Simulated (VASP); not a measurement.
Wanted: the native input for a VASP 6.6.1 run.

```yaml
Task: single point
Functional: PBE
Dispersion: D3(BJ)
Potentials_or_basis: VASP PAW PBE potentials, release 64 (La, S, C, O)
Cutoff: 520 eV
k_mesh: 2 × 2 × 1
Occupations: gaussian, width 0.05 eV
Spin: no spin polarisation
Dipole_correction: no
Further_INCAR_settings: LREAL = Auto; ALGO = Normal; EDIFF = 1e-06; NBANDS = 91
```

The structure of La8CS8O2 lies in POSCAR:

```
La8CS8O2
1.0
    8.1854680000      0.0000000000      0.0000000000
    4.0927340000      7.0888230000      0.0000000000
    0.0000000000      0.0000000000     18.0125550000
La S C O
8 8 1 2
Direct
    0.0000000000      0.0000000000      0.0555168326
   -0.0000000353      0.5000000705      0.0555168326
    0.5000000000      0.0000000000      0.0555168326
    0.4999999647      0.5000000705      0.0555168326
    0.6612315070      0.6687299147      0.2519207297
    0.6676237254      0.1654625881      0.2548757797
    0.1685039461      0.6697807238      0.2528569101
    0.1627082525      0.1795417942      0.2716883862
    0.3303122578      0.8402465402      0.1493714801
    0.3308765990      0.3326923242      0.1507225932
    0.8335928804      0.8337669032      0.1492177539
    0.8373952145      0.3315508089      0.1504291312
   -0.0077015055      0.5191086024      0.3435562584
    0.9976141364      0.9958681434      0.3312059283
    0.5007706335      0.5000205253      0.3288611749
    0.5114567274     -0.0083640119      0.3298383822
    0.3959004740      0.3563648013      0.4935473063
    0.1581381668      0.3411333588      0.4257759102
    0.5378830574      0.2209018338      0.5007562781
```

The input as run:

INCAR

```
SYSTEM = La8CS8O2
PREC = Accurate
ENCUT = 520
EDIFF = 1E-6
ISMEAR = 0
SIGMA = 0.05
LREAL = Auto
LASPH = .TRUE.
NELM = 80
ALGO = Normal
ISIF = 2
LWAVE = .FALSE.
LCHARG = .FALSE.
GGA = PE
IVDW = 12
NBANDS = 91
```

KPOINTS

```
Automatic mesh
0
G
  2 2 1
  0 0 0
```

Potentials or basis: VASP PAW PBE potentials, release 64 (La, S, C, O).

The run is started by

```bash
$ cat potpaw_PBE.64/La/POTCAR potpaw_PBE.64/S/POTCAR potpaw_PBE.64/C/POTCAR potpaw_PBE.64/O/POTCAR > POTCAR
$ mpirun -np 1 vasp_std > vasp.out
```

It gave:

```
Largest force              : 4.281 eV/Å
Band gap on the k mesh     : 0.02 eV
Dispersion energy per atom : -0.233 eV
```

Caveat: the k points lie up to 0.44 Å⁻¹ apart; there is no dipole correction, which matters where the two faces differ; semilocal functionals underestimate gaps, and a narrow one can read as zero; spin-orbit coupling is left out, which moves the levels of the heavy elements.

Wall time 29 min on 1 thread of Intel(R) Xeon(R) Platinum 8488C (Sapphire Rapids) (shared host), peak memory 1.1 GiB.
